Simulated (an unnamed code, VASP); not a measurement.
**Sc2Al: VASP beside the unnamed code**

Contents of POSCAR:

```
Sc2Al
1.0
    4.8926114005      0.0000000000      0.0000000000
   -2.4463057002      4.2371257637      0.0000000000
    0.0000000000      0.0000000000      6.1614205700
Sc Al
4 2
Direct
    0.0000000000      0.0000000000      0.0000000000
    0.0000000000      0.0000000000      0.5000000000
    0.3333333333      0.6666666667      0.7500000000
    0.6666666667      0.3333333333      0.2500000000
    0.3333333333      0.6666666667      0.2500000000
    0.6666666667      0.3333333333      0.7500000000
```

Contents of INCAR.step1:

```
SYSTEM = Sc2Al
ALGO = Normal
EDIFF = 1E-4
ENCUT = 520
GGA = PE
ISMEAR = 1
LASPH = .True.
LCHARG = .False.
LREAL = .False.
LWAVE = .True.
NBANDS = 34
NELM = 80
PREC = Accurate
SIGMA = 0.01
```

INCAR.step2

```
SYSTEM = Sc2Al
ALGO = Normal
EDIFF = 1E-7
ENCUT = 520
ISIF = 2
ISMEAR = 1
ISTART = 1
LASPH = .True.
LCHARG = .False.
LMIXTAU = .True.
LREAL = .False.
LWAVE = .False.
METAGGA = R2SCAN
NBANDS = 34
NELM = 80
PREC = Accurate
SIGMA = 0.01
```

The input KPOINTS:

```
k-points
0
Gamma
  12 12 6
  0 0 0
```

Input for the unnamed code:

```yaml
crystal:
  lattice:
    - [4.8926114005, 0.0, 0.0]
    - [-2.4463057002, 4.2371257637, 0.0]
    - [0.0, 0.0, 6.16142057]
  atoms:
    - { symbol: Sc, position: [0.0, 0.0, 0.0] }
    - { symbol: Sc, position: [0.0, 0.0, 0.5] }
    - { symbol: Sc, position: [0.3333333333, 0.6666666667, 0.75] }
    - { symbol: Sc, position: [0.6666666667, 0.3333333333, 0.25] }
    - { symbol: Al, position: [0.3333333333, 0.6666666667, 0.25] }
    - { symbol: Al, position: [0.6666666667, 0.3333333333, 0.75] }
basis:
  ecutwfc: 500
kpoints:
  mp_grid: { grid: [12, 12, 6] }
hamiltonian:
  xc: r2scan
scf:
  occupations: { method: cold, width: 0.01 }
output:
  forces: true
  stress: true
  eigenvalues: true
```

Alike in both runs: task single point; functional r2SCAN; k mesh 12 × 12 × 6; no spin polarisation.

|  | VASP | unnamed code |
| --- | --- | --- |
| version | VASP 6.6.1 | unnamed code |
| potentials or method | VASP PAW PBE potentials, release 64 (Sc_sv, Al) | scalar-relativistic, plane waves, PAW |
| plane-wave cutoff (eV) | 520 | 500 |
| occupations | methfessel-paxton of order 1, width 0.01 eV | cold, width 0.01 eV |
| valence electrons in the cell | 50 | 50 |

```tsv
	VASP	unnamed code	unnamed code less VASP
gap on the k mesh at the Fermi level (eV)	none	none	-
pressure (GPa)	0.1	-0.1	-0.20
```

VASP's potentials were made for PBE, not for r2SCAN. A gap of «none» marks a metal or a gap that the smearing closes.

Time and hardware:

- unnamed code: 56 s of wall time on 1 thread of an Intel Xeon Platinum 8259CL (Skylake/Cascade Lake), started by `dft run input.yaml --threads 1 --pin off --max-ram 2560MiB --backend cpu --events-out ev --progress --plain --runs-dir out`.

Each time is that of a single run on a shared host, so it is rough. A time includes anything else that the run computed. The unnamed code was a development build. These times show the scale of the cost.
